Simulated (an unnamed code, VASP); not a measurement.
Two plane-wave programs on V

```
V
1.0
     2.19844   -3.80781    0.00000
    -4.39688    0.00000    0.00000
     0.00000    0.00000   -4.70179
V
6
Direct
  0.00000 0.00000 0.50000
  0.00000 0.00000 0.00000
  0.33333 0.66667 0.25000
  0.33333 0.66667 0.75000
  0.66667 0.33333 0.25000
  0.66667 0.33333 0.75000
```

Alike in both runs: functional PBEsol; k mesh 12 × 12 × 8; occupations gaussian, width 0.1 eV; collinear spin.

The unnamed code relaxed the structure, and its values are those at the end. VASP's run is a single point on that final structure, the one shown.

```csv
,VASP,unnamed code
version,VASP 6.6.1,unnamed code
potentials or method,"VASP PAW PBE potentials, release 64 (V_sv)","scalar-relativistic, plane waves, PAW"
plane-wave cutoff (eV),520,420
valence electrons in the cell,78,78
```

|  | VASP | unnamed code | unnamed code less VASP |
| --- | --- | --- | --- |
| gap on the k mesh at the Fermi level (eV) | none | none | - |
| pressure (GPa) | 0.3 | 0.0 | -0.29 |
| net moment per atom (μB) | 0.00 | 0.00 | 0.000 |

VASP's potentials were made for PBE, not for PBEsol. A gap of «none» marks a metal or a gap that the smearing closes. With one functional, cell and mesh, what is left measures potentials, basis and numerics. The unnamed code's warnings: seeded moment not kept.

Run times:

- unnamed code: 86 s of wall time on 1 thread of an AMD EPYC 9R45 (Zen 5), started by `dft run input.yaml --threads 1 --pin off --max-ram 2560MiB --backend cpu --events-out ev --progress --plain --runs-dir out`.

Each run was timed once on a host shared with other jobs, which can slow it. The unnamed code's time covers its whole relaxation, of 5 steps. The unnamed code was a development build.
